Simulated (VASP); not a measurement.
# Ti2CO2 in VASP: single point with LDA

Aim: the single point of Ti2CO2 with LDA.

Program: VASP 6.6.1. These are calculated values, not measurements. Logs are shortened: lines on timing, memory, paths and dates and some standing lists are left out, and cuts for length are marked.

### Step 1. The cell of the first run

The cell holds a slab with vacuum, 5 atoms: a = 2.925 Å, b = 2.925 Å, c = 29.400 Å, α = 90.00°, β = 90.00°, γ = 120.00°.

### Step 2. Single point, LDA

File INCAR:

```
ALGO     = Normal         # electronic algorithm
DIPOL    = 0.5 0.5 0.338
EDIFF    = 1E-6           # SCF threshold, eV
ENCUT    = 520            # plane-wave cutoff, eV
GGA_COMPAT= F            
IDIPOL   = 3            
ISIF     = 2              # what is computed and relaxed
ISMEAR   = 0              # smearing method
LASPH    = T              # aspherical terms in the spheres
LCHARG   = F              # write CHGCAR
LDIPOL   = T            
LREAL    = F              # projectors in reciprocal space
LWAVE    = F              # write WAVECAR
NBANDS   = 28             # bands
NELM     = 120            # most SCF steps
NELMDL   = -8           
PREC     = Accurate       # precision mode
SIGMA    = 0.04           # smearing width, eV
```

File KPOINTS:

```
k-points
0
Gamma
  12 12 1
```

File POSCAR:

```
Ti2CO2
1.0
    2.9253116766      0.0000000000      0.0000000000
   -1.4626558383      2.5333942259      0.0000000000
    0.0000000000      0.0000000000     29.4000000000
O Ti C
2 2 1
Direct
    0.6666666667      0.3333333333      0.2631160060
    0.3333333333      0.6666666667      0.4138609280
    0.3333333333      0.6666666667      0.2943584044
    0.6666666667      0.3333333333      0.3822955867
    0.0000000000      0.0000000000      0.3384376110
```

Potentials or basis: VASP PAW LDA potentials, release 64 (O, Ti_sv, C).

The run is started by

```console
$ cat potpaw_LDA.64/O/POTCAR potpaw_LDA.64/Ti_sv/POTCAR potpaw_LDA.64/C/POTCAR > POTCAR
$ mpirun -np 1 vasp_std > vasp.out
```

OUTCAR:

```text
EDIFF = 1E-6
   ENCUT = 520
   ISIF = 2
   ISMEAR = 0
   LASPH = T
   LREAL = F
   NELM = 120
   NELMDL = -8
   PREC = Accurate

 ion  position               nearest neighbor table
   1  0.667  0.333  0.263-   3 1.92   3 1.92   3 1.92
   2  0.333  0.667  0.414-   4 1.93   4 1.93   4 1.93
   3  0.333  0.667  0.294-   1 1.92   1 1.92   1 1.92   5 2.13   5 2.13   5 2.13
   4  0.667  0.333  0.382-   2 1.93   2 1.93   2 1.93   5 2.12   5 2.12   5 2.12
   5  0.000  0.000  0.338-   4 2.12   4 2.12   4 2.12   3 2.13   3 2.13   3 2.13

  LATTYP: Found a hexagonal cell.
 ALAT       =     2.9253116766
 C/A-ratio  =    10.0502111400

  Lattice vectors:

 A1 = (   2.9253116766,   0.0000000000,   0.0000000000)
 A2 = (  -1.4626558383,   2.5333942259,   0.0000000000)
 A3 = (   0.0000000000,   0.0000000000,  29.4000000000)

Analysis of symmetry for initial positions (statically):
=====================================================================
 Subroutine PRICEL returns:
 Original cell was already a primitive cell.

 Routine SETGRP: Setting up the symmetry group for a
 hexagonal supercell.

 Subroutine GETGRP returns: Found  6 space group operations
 (whereof  6 operations were pure point group operations)
 out of a pool of 24 trial point group operations.

The static configuration has the point symmetry C_3v.

Analysis of symmetry for dynamics (positions and initial velocities):
=====================================================================
 Subroutine PRICEL returns:
 Original cell was already a primitive cell.

 Routine SETGRP: Setting up the symmetry group for a
 hexagonal supercell.

 Subroutine GETGRP returns: Found  6 space group operations
 (whereof  6 operations were pure point group operations)
 out of a pool of 24 trial point group operations.

The dynamic configuration has the point symmetry C_3v.

 Subroutine INISYM returns: Found  6 space group operations
 (whereof  6 operations are pure point group operations),
 and found     1 'primitive' translations

----------------------------------------------------------------------------------------

                                     Primitive cell

  volume of cell :     217.8825

  direct lattice vectors                    reciprocal lattice vectors
     2.925311677  0.000000000  0.000000000     0.341843916  0.197363677  0.000000000
[... 93 lines left out ...]
   ISYM   =      2    0-nonsym 1-usesym 2-fastsym
   POTIM  = 0.5000    time-step for ionic-motion
   TEBEG  =    0.0;   TEEND  =   0.0 temperature during run
   PSTRESS=    0.0 pullay stress
   NELECT =      40.0000    total number of electrons
   NUPDOWN=      -1.0000    fix difference up-down
   EMIN   =  10.00;   EMAX   =-10.00  energy-range for DOS
   EFERMI =   0.00;   METHOD = LEGACY
   ISMEAR =     0;   SIGMA  =   0.04  broadening in eV -4-tet -1-fermi 0-gaus
   EFERMI_NEDOS =   21; number of points for ismear=-14 and -15
   IALGO  =     38    algorithm
   IMIX   =      4    mixing-type and parameters
     AMIX     =   0.40;   BMIX     =  1.00
     AMIX_MAG =   1.60;   BMIX_MAG =  1.00
  volume/ion in A,a.u.               =      43.58       294.07
  Fermi-wavevector in a.u.,A,eV,Ry     =   0.930438  1.758273 11.778764  0.865715
  Thomas-Fermi vector in A             =   2.056826
   LORBIT       =      0    0 simple, 1 ext, 2 COOP (PROOUT), +10 PAW based schemes
   GGA     = CA    functional components
   LHFCALC =     F    Hartree Fock is set to
   AEXX    =    0.0000 exact exchange contribution
   IVDW    =     0    specifies the selected vdW correction
   LEPSILON=     F    determine dielectric tensor
   LRPA    =     F    only Hartree local field effects (RPA)
 non-spin polarized calculation
 Gauss-broadening in eV      SIGMA  =   0.04
  energy-cutoff  :      520.00
  volume of cell :      217.88
 maximum number of plane-waves:      5989
 NGX is ok and might be reduce to    24
   NGX = 11   NGY = 11   NGZ =109

 dipolmoment           0.000000      0.000000     -0.000566 electrons x Angstroem

 number of electron      39.9999990 magnetization

 dipolmoment           0.000000      0.000000      0.003746 electrons x Angstroem

 Free energy of the ion-electron system (eV)
  ---------------------------------------------------
  ext. energy  EPLUGINS =         0.00000000
  ---------------------------------------------------
  free energy    TOTEN  =       -49.11691454 eV

  energy without entropy =      -49.11671108  energy(sigma->0) =      -49.11681281

 E-fermi :  -2.8941     XC(G=0):  -3.1955

 val. band max:       -2.9374953826   @ k =   0.0000   0.0000   0.0000
 cond. band min:      -2.8448488832   @ k =   0.5000   0.0000   0.0000
 fundamental gap:      0.0926464995
 Fermi energy:        -2.8941026389

 k-point     1 :       0.0000    0.0000    0.0000
  band No.  band energies     occupation
      1     -59.8420      2.00000
      2     -59.7986      2.00000
      3     -36.6503      2.00000
      4     -36.3938      2.00000
      5     -36.2241      2.00000
      6     -36.2241      2.00000
[... 578 lines left out ...]
     27       1.6976      0.00000
     28       1.7273      0.00000

------------------------ aborting loop because EDIFF is reached ----------------------------------------

 vacuum level on the upper side and lower side of the slab       (xc-potential included)         0.037        -0.053

  FORCE on cell =-STRESS in cart. coord.  units (eV):
  Direction    XX          YY          ZZ          XY          YZ          ZX
  --------------------------------------------------------------------------------------
  -------------------------------------------------------------------------------------
  Total        3.4977561      3.4977561      0.1021135      0.0000000      0.0000000      0.0000000
  in kB       25.7204076     25.7204076      0.7508815      0.0000000      0.0000000      0.0000000
  external PRESSURE =      17.3972322 kB  Pullay stress =       0.0000000 kB

 VOLUME and BASIS-vectors are now :
 -----------------------------------------------------------------------------
  energy-cutoff  :      520.00
  volume of cell :      217.88
      direct lattice vectors                 reciprocal lattice vectors
     2.925311677  0.000000000  0.000000000     0.341843916  0.197363677  0.000000000
    -1.462655838  2.533394226  0.000000000     0.000000000  0.394727354  0.000000000
     0.000000000  0.000000000 29.400000000     0.000000000  0.000000000  0.034013605

 POSITION                                       TOTAL-FORCE (eV/Angst)
 -----------------------------------------------------------------------------------
      1.46266      0.84446      7.73561         0.000000     -0.000000     -0.064789
     -0.00000      1.68893     12.16751        -0.000000     -0.000000     -0.087027
     -0.00000      1.68893      8.65414         0.000000      0.000000      0.025403
      1.46266      0.84446     11.23949        -0.000000      0.000000      0.189695
      0.00000      0.00000      9.95007         0.000000     -0.000000     -0.063282
 -----------------------------------------------------------------------------------
    total drift:                                0.000000      0.000000     -0.000004

  FREE ENERGIE OF THE ION-ELECTRON SYSTEM (eV)
  ---------------------------------------------------
  free  energy   TOTEN  =       -49.1169145394 eV

  energy  without entropy=      -49.1167110807  energy(sigma->0) =      -49.11681281

 vacuum level on the upper side and lower side of the slab         3.241         3.150
```

OSZICAR:

```text
N       E                     dE             d eps       ncg     rms          rms(c)
DAV:   1     0.470109473648E+03    0.47011E+03   -0.20503E+04  1208   0.128E+03
DAV:   2     0.114007697925E+02   -0.45871E+03   -0.44840E+03  1280   0.393E+02
DAV:   3    -0.561532334243E+02   -0.67554E+02   -0.66430E+02  1564   0.148E+02
DAV:   4    -0.622926552223E+02   -0.61394E+01   -0.61265E+01  1672   0.400E+01
[... 20 lines left out ...]
DAV:  25    -0.491168917362E+02   -0.16335E-04   -0.58544E-07   836   0.511E-03    0.983E-04
DAV:  26    -0.491169076152E+02   -0.15879E-04   -0.74828E-07   896   0.314E-03    0.695E-04
DAV:  27    -0.491169112626E+02   -0.36474E-05   -0.82409E-08   660   0.207E-03    0.106E-03
DAV:  28    -0.491169137068E+02   -0.24442E-05   -0.57880E-08   640   0.141E-03    0.272E-04
DAV:  29    -0.491169145394E+02   -0.83252E-06   -0.36551E-08   596   0.117E-03
   1 F= -.49116915E+02 E0= -.49116813E+02  d E =-.203459E-03
```

It took 3.6 min on 1 thread of Intel Xeon (Emerald Rapids), shared host; peak memory 0.35 GiB.

Results:

```yaml
Free_energy: -49.1169 eV
Largest_force: 0.190 eV/Å
Band_gap_on_the_k_mesh: 0.09 eV (least direct gap 0.63 eV)
```

Forces on the atoms (eV/Å):
```
O    0.000  0.000 -0.065
O    0.000  0.000 -0.087
Ti   0.000  0.000  0.025
Ti   0.000  0.000  0.190
C    0.000  0.000 -0.063
```

Levels at points of the mesh, in eV from the valence-band top:
| k point | band 18 | band 19 | band 20 | band 21 | band 22 | band 23 |
| --- | --- | --- | --- | --- | --- | --- |
| (0.00, 0.00, 0.00) | -1.36 | 0.00 | 0.00 | 0.63 | 0.63 | 1.49 |
| (0.50, 0.00, 0.00) | -4.00 | -2.08 | -1.51 | 0.09 | 1.49 | 2.42 |
